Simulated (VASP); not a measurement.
# TiPb (Pm-3m) in VASP: single point with PBEsol

Aim: the single point of TiPb with PBEsol.

Program: VASP 6.6.1. These are calculated values, not measurements. Logs are shortened: lines on timing, memory, paths and dates and some standing lists are left out, and cuts for length are marked.

### 1 The cell of the first run

It takes space group Pm-3m (No. 221, cubic). Conventional cell: a = 3.528 Å, b = 3.528 Å, c = 3.528 Å, α = 90.00°, β = 90.00°, γ = 90.00°. Within 4.0 Å of Ti (site symmetry m-3m) lie 8 Pb at 3.06 Å and 6 Ti at 3.53 Å. Pb (site symmetry m-3m) has 8 Ti at 3.06 Å and 6 Pb at 3.53 Å within 4.0 Å.

### 2 Single point, PBEsol

File INCAR:

```
ALGO     = Normal         # electronic algorithm
EDIFF    = 1E-6           # SCF threshold, eV
ENCUT    = 500            # plane-wave cutoff, eV
GGA      = PS             # functional
GGA_COMPAT= False        
ISIF     = 2              # what is computed and relaxed
ISMEAR   = 0              # smearing method
LASPH    = True           # aspherical terms in the spheres
LCHARG   = True           # write CHGCAR
LELF     = True           # ELF
LREAL    = False          # projectors in reciprocal space
LVHAR    = True         
LWAVE    = False          # write WAVECAR
NBANDS   = 20             # bands
NELM     = 120            # most SCF steps
PREC     = Accurate       # precision mode
SIGMA    = 0.05           # smearing width, eV
```

File KPOINTS:

```
k-points
0
Gamma
  6 6 6
```

File POSCAR:

```
TiPb
1.0
    3.5281874950      0.0000000000      0.0000000000
    0.0000000000      3.5281874950      0.0000000000
    0.0000000000      0.0000000000      3.5281874950
Ti Pb
1 1
Direct
    0.0000000000      0.0000000000      0.0000000000
    0.5000000000      0.5000000000      0.5000000000
```

Potentials or basis: VASP PAW PBE potentials, release 64 (Ti_sv, Pb_d).

Command:

```console
cat potpaw_PBE.64/Ti_sv/POTCAR potpaw_PBE.64/Pb_d/POTCAR > POTCAR
mpirun -np 1 vasp_std > vasp.out
```

OUTCAR:

```text
EDIFF = 1E-6
   ENCUT = 500
   GGA = PS
   ISIF = 2
   ISMEAR = 0
   LASPH = True
   LREAL = False
   NELM = 120
   PREC = Accurate

 ion  position               nearest neighbor table
   1  0.000  0.000  0.000-   2 3.06   2 3.06   2 3.06   2 3.06   2 3.06   2 3.06   2 3.06   2 3.06

   2  0.500  0.500  0.500-   1 3.06   1 3.06   1 3.06   1 3.06   1 3.06   1 3.06   1 3.06   1 3.06

  LATTYP: Found a simple cubic cell.
 ALAT       =     3.5281874950

  Lattice vectors:

 A1 = (   3.5281874950,   0.0000000000,   0.0000000000)
 A2 = (   0.0000000000,   3.5281874950,   0.0000000000)
 A3 = (   0.0000000000,   0.0000000000,   3.5281874950)

Analysis of symmetry for initial positions (statically):
=====================================================================
 Subroutine PRICEL returns:
 Original cell was already a primitive cell.

 Routine SETGRP: Setting up the symmetry group for a
 simple cubic supercell.

 Subroutine GETGRP returns: Found 48 space group operations
 (whereof 48 operations were pure point group operations)
 out of a pool of 48 trial point group operations.

The static configuration has the point symmetry O_h .

Analysis of symmetry for dynamics (positions and initial velocities):
=====================================================================
 Subroutine PRICEL returns:
 Original cell was already a primitive cell.

 Routine SETGRP: Setting up the symmetry group for a
 simple cubic supercell.

 Subroutine GETGRP returns: Found 48 space group operations
 (whereof 48 operations were pure point group operations)
 out of a pool of 48 trial point group operations.

The dynamic configuration has the point symmetry O_h .

 Subroutine INISYM returns: Found 48 space group operations
 (whereof 48 operations are pure point group operations),
 and found     1 'primitive' translations

----------------------------------------------------------------------------------------

                                     Primitive cell

  volume of cell :      43.9193

  direct lattice vectors                    reciprocal lattice vectors
     3.528187495  0.000000000  0.000000000     0.283431649  0.000000000  0.000000000
     0.000000000  3.528187495  0.000000000     0.000000000  0.283431649  0.000000000
     0.000000000  0.000000000  3.528187495     0.000000000  0.000000000  0.283431649

  length of vectors
     3.528187495  3.528187495  3.528187495     0.283431649  0.283431649  0.283431649

  position of ions in fractional coordinates (direct lattice)
     0.000000000  0.000000000  0.000000000
     0.500000000  0.500000000  0.500000000

  ion indices of the primitive-cell ions
   primitive index   ion index
                 1           1
                 2           2

----------------------------------------------------------------------------------------

 KPOINTS: k-points

Automatic generation of k-mesh.
 Grid dimensions read from file:
 generate k-points for:    6    6    6

 Generating k-lattice:

  Cartesian coordinates                     Fractional coordinates (reciprocal lattice)
     0.047238608  0.000000000  0.000000000     0.166666667  0.000000000  0.000000000
     0.000000000  0.047238608  0.000000000     0.000000000  0.166666667  0.000000000
     0.000000000  0.000000000  0.047238608     0.000000000  0.000000000  0.166666667

  Length of vectors
     0.047238608  0.047238608  0.047238608

  Shift w.r.t. Gamma in fractional coordinates (k-lattice)
     0.000000000  0.000000000  0.000000000

 Subroutine IBZKPT returns following result:
 ===========================================

 Found     20 irreducible k-points:

 Following reciprocal coordinates:
            Coordinates               Weight
  0.000000  0.000000  0.000000      1.000000
  0.166667  0.000000  0.000000      6.000000
  0.333333  0.000000  0.000000      6.000000
  0.500000  0.000000  0.000000      3.000000
  0.166667  0.166667  0.000000     12.000000
  0.333333  0.166667  0.000000     24.000000
[... 12 lines left out ...]
  0.500000  0.500000  0.333333      6.000000
  0.500000  0.500000  0.500000      1.000000
   k-points           NKPTS =     20   k-points in BZ     NKDIM =     20   number of bands    NBANDS=     20
   number of dos      NEDOS =    301   number of ions     NIONS =      2
   total plane-waves  NPLWV =  21952
   dimension x,y,z NGX =    28 NGY =   28 NGZ =   28
   dimension x,y,z NGXF=    56 NGYF=   56 NGZF=   56
   ions per type =               1   1
   NGX,Y,Z   is equivalent  to a cutoff of  13.19, 13.19, 13.19 a.u.
   NGXF,Y,Z  is equivalent  to a cutoff of  26.39, 26.39, 26.39 a.u.
 SYSTEM =  unknown system
   PREC   = accura    normal or accurate (medium, high low for compatibility)
   ISTART =      0    job   : 0-new  1-cont  2-samecut
   ICHARG =      2    charge: 1-file 2-atom 10-const
   ISPIN  =      1    spin polarized calculation?
   LNONCOLLINEAR =      F non collinear calculations
   LSORBIT =      F    spin-orbit coupling
   LASPH  =      T    aspherical Exc in radial PAW
   ENCUT  =  500.0 eV  36.75 Ry    6.06 a.u.   6.43  6.43  6.43*2*pi/ulx,y,z
   NELM   =    120;   NELMIN=  2; NELMDL= -5     # of ELM steps
   EDIFF  = 0.1E-05   stopping-criterion for ELM
   LREAL  =      F    real-space projection
   EDIFFG = 0.1E-04   stopping-criterion for IOM
   NSW    =      0    number of steps for IOM
   IBRION =     -1    ionic relax: 0-MD 1-quasi-New 2-CG
   NFREE  =      0    steps in history (QN), initial steepest desc. (CG)
   ISIF   =      2    stress and relaxation
   ISYM   =      2    0-nonsym 1-usesym 2-fastsym
   POTIM  = 0.5000    time-step for ionic-motion
   TEBEG  =    0.0;   TEEND  =   0.0 temperature during run
   PSTRESS=    0.0 pullay stress
   NELECT =      26.0000    total number of electrons
   NUPDOWN=      -1.0000    fix difference up-down
   EMIN   =  10.00;   EMAX   =-10.00  energy-range for DOS
   EFERMI =   0.00;   METHOD = LEGACY
   ISMEAR =     0;   SIGMA  =   0.05  broadening in eV -4-tet -1-fermi 0-gaus
   EFERMI_NEDOS =   21; number of points for ismear=-14 and -15
   IALGO  =     38    algorithm
   IMIX   =      4    mixing-type and parameters
     AMIX     =   0.40;   BMIX     =  1.00
     AMIX_MAG =   1.60;   BMIX_MAG =  1.00
  volume/ion in A,a.u.               =      21.96       148.19
  Fermi-wavevector in a.u.,A,eV,Ry     =   1.374615  2.597645 25.709097  1.889565
  Thomas-Fermi vector in A             =   2.500025
   LORBIT       =      0    0 simple, 1 ext, 2 COOP (PROOUT), +10 PAW based schemes
   GGA     = PS    functional components
   LHFCALC =     F    Hartree Fock is set to
   AEXX    =    0.0000 exact exchange contribution
   IVDW    =     0    specifies the selected vdW correction
   LEPSILON=     F    determine dielectric tensor
   LRPA    =     F    only Hartree local field effects (RPA)
 non-spin polarized calculation
 Gauss-broadening in eV      SIGMA  =   0.05
  energy-cutoff  :      500.00
  volume of cell :       43.92
 maximum number of plane-waves:      1141
 NGX is ok and might be reduce to    28

 number of electron      26.0000005 magnetization

 Free energy of the ion-electron system (eV)
  ---------------------------------------------------
  ext. energy  EPLUGINS =         0.00000000
  ---------------------------------------------------
  free energy    TOTEN  =       -11.96623931 eV

  energy without entropy =      -11.95799233  energy(sigma->0) =      -11.96211582

 E-fermi :   8.5185     XC(G=0): -11.2750

 val. band max:        8.5157310746   @ k =   0.1667   0.1667   0.0000
 cond. band min:       8.5566290459   @ k =   0.3333   0.1667   0.1667
 fundamental gap:      0.0408979713
 Fermi energy:         8.5185094838

 k-point     1 :       0.0000    0.0000    0.0000
  band No.  band energies     occupation
      1     -48.4437      2.00000
      2     -24.7863      2.00000
      3     -24.7863      2.00000
      4     -24.7863      2.00000
      5      -8.2282      2.00000
      6      -8.2282      2.00000
[... 12 lines left out ...]
     19      13.5045      0.00000
     20      17.5974      0.00000

 k-point     2 :       0.1667    0.0000    0.0000
  band No.  band energies     occupation
      1     -48.4427      2.00000
      2     -24.8006      2.00000
      3     -24.7853      2.00000
      4     -24.7853      2.00000
      5      -8.2224      2.00000
      6      -8.1671      2.00000
[... 12 lines left out ...]
     19      14.7975      0.00000
     20      17.4527      0.00000

 k-point     3 :       0.3333    0.0000    0.0000
  band No.  band energies     occupation
      1     -48.4409      2.00000
      2     -24.8293      2.00000
      3     -24.7834      2.00000
      4     -24.7834      2.00000
      5      -8.2106      2.00000
      6      -8.0460      2.00000
[... 12 lines left out ...]
     19      15.2783      0.00000
     20      17.1001      0.00000

 k-point     4 :       0.5000    0.0000    0.0000
  band No.  band energies     occupation
      1     -48.4400      2.00000
      2     -24.8436      2.00000
      3     -24.7824      2.00000
      4     -24.7824      2.00000
      5      -8.2047      2.00000
      6      -8.0596      2.00000
[... 12 lines left out ...]
     19      15.3622      0.00000
     20      16.8961      0.00000

 k-point     5 :       0.1667    0.1667    0.0000
  band No.  band energies     occupation
      1     -48.4418      2.00000
      2     -24.8003      2.00000
      3     -24.7985      2.00000
      4     -24.7842      2.00000
      5      -8.1906      2.00000
      6      -8.1317      2.00000
[... 12 lines left out ...]
     19      16.0862      0.00000
     20      18.5119      0.00000

 k-point     6 :       0.3333    0.1667    0.0000
  band No.  band energies     occupation
      1     -48.4400      2.00000
      2     -24.8275      2.00000
      3     -24.7968      2.00000
      4     -24.7820      2.00000
      5      -8.1713      2.00000
      6      -8.0723      2.00000
[... 12 lines left out ...]
     19      16.1626      0.00000
     20      16.5490      0.00000

 k-point     7 :       0.5000    0.1667    0.0000
  band No.  band energies     occupation
      1     -48.4391      2.00000
      2     -24.8415      2.00000
      3     -24.7956      2.00000
      4     -24.7810      2.00000
      5      -8.1652      2.00000
      6      -8.0942      2.00000
[... 12 lines left out ...]
     19      15.0610      0.00000
     20      16.5143      0.00000
[... 185 lines left out ...]
 k-point    16 :       0.5000    0.5000    0.1667
  band No.  band energies     occupation
      1     -48.4357      2.00000
      2     -24.8339      2.00000
      3     -24.8339      2.00000
      4     -24.7903      2.00000
      5      -8.1847      2.00000
      6      -8.0911      2.00000
[... 12 lines left out ...]
     19      13.5721      0.00000
     20      16.5087      0.00000

 k-point    17 :       0.3333    0.3333    0.3333
  band No.  band energies     occupation
      1     -48.4357      2.00000
      2     -24.8199      2.00000
      3     -24.8196      2.00000
      4     -24.8196      2.00000
      5      -8.1280      2.00000
      6      -8.1113      2.00000
[... 12 lines left out ...]
     19      14.2014      0.00000
     20      15.0793      0.00000

 k-point    18 :       0.5000    0.3333    0.3333
  band No.  band energies     occupation
      1     -48.4348      2.00000
      2     -24.8331      2.00000
      3     -24.8186      2.00000
      4     -24.8182      2.00000
      5      -8.1490      2.00000
      6      -8.1317      2.00000
[... 12 lines left out ...]
     19      13.2675      0.00000
     20      13.6410      0.00000

 k-point    19 :       0.5000    0.5000    0.3333
  band No.  band energies     occupation
      1     -48.4339      2.00000
      2     -24.8317      2.00000
      3     -24.8317      2.00000
      4     -24.8172      2.00000
      5      -8.1644      2.00000
      6      -8.1334      2.00000
[... 12 lines left out ...]
     19      13.0338      0.00000
     20      14.4041      0.00000

 k-point    20 :       0.5000    0.5000    0.5000
  band No.  band energies     occupation
      1     -48.4330      2.00000
      2     -24.8306      2.00000
      3     -24.8306      2.00000
      4     -24.8306      2.00000
      5      -8.1543      2.00000
      6      -8.1543      2.00000
[... 12 lines left out ...]
     19      12.9069      0.00000
     20      12.9069      0.00000

------------------------ aborting loop because EDIFF is reached ----------------------------------------

  FORCE on cell =-STRESS in cart. coord.  units (eV):
  Direction    XX          YY          ZZ          XY          YZ          ZX
  --------------------------------------------------------------------------------------
  -------------------------------------------------------------------------------------
  Total       -1.5034651     -1.5034651     -1.5034651      0.0000000     -0.0000000      0.0000000
  in kB      -54.8465040    -54.8465040    -54.8465040      0.0000000     -0.0000000      0.0000000
  external PRESSURE =     -54.8465040 kB  Pullay stress =       0.0000000 kB

 VOLUME and BASIS-vectors are now :
 -----------------------------------------------------------------------------
  energy-cutoff  :      500.00
  volume of cell :       43.92
      direct lattice vectors                 reciprocal lattice vectors
     3.528187495  0.000000000  0.000000000     0.283431649  0.000000000  0.000000000
     0.000000000  3.528187495  0.000000000     0.000000000  0.283431649  0.000000000
     0.000000000  0.000000000  3.528187495     0.000000000  0.000000000  0.283431649

 POSITION                                       TOTAL-FORCE (eV/Angst)
 -----------------------------------------------------------------------------------
      0.00000      0.00000      0.00000         0.000000      0.000000      0.000000
      1.76409      1.76409      1.76409         0.000000      0.000000      0.000000
 -----------------------------------------------------------------------------------
    total drift:                                0.000000      0.000000      0.000000

  FREE ENERGIE OF THE ION-ELECTRON SYSTEM (eV)
  ---------------------------------------------------
  free  energy   TOTEN  =       -11.9662393091 eV

  energy  without entropy=      -11.9579923295  energy(sigma->0) =      -11.96211582
```

Run time: 21 s. Hardware: 1 thread of Intel Xeon (Emerald Rapids), shared host; peak memory 0.16 GiB.

What came out:

- Free energy: -11.9662 eV
- Pressure: -5.5 GPa
- Band gap on the k mesh: zero (bands 13 and 14 overlap by 1.59 eV)

Caveat: the cell stands under tension; the PAW data sets were made with another functional, which shifts forces and pressure a little; spin-orbit coupling is left out, which moves the levels of the heavy elements.

The gap in the log of VASP goes by the Fermi energy; the results here count the filled bands.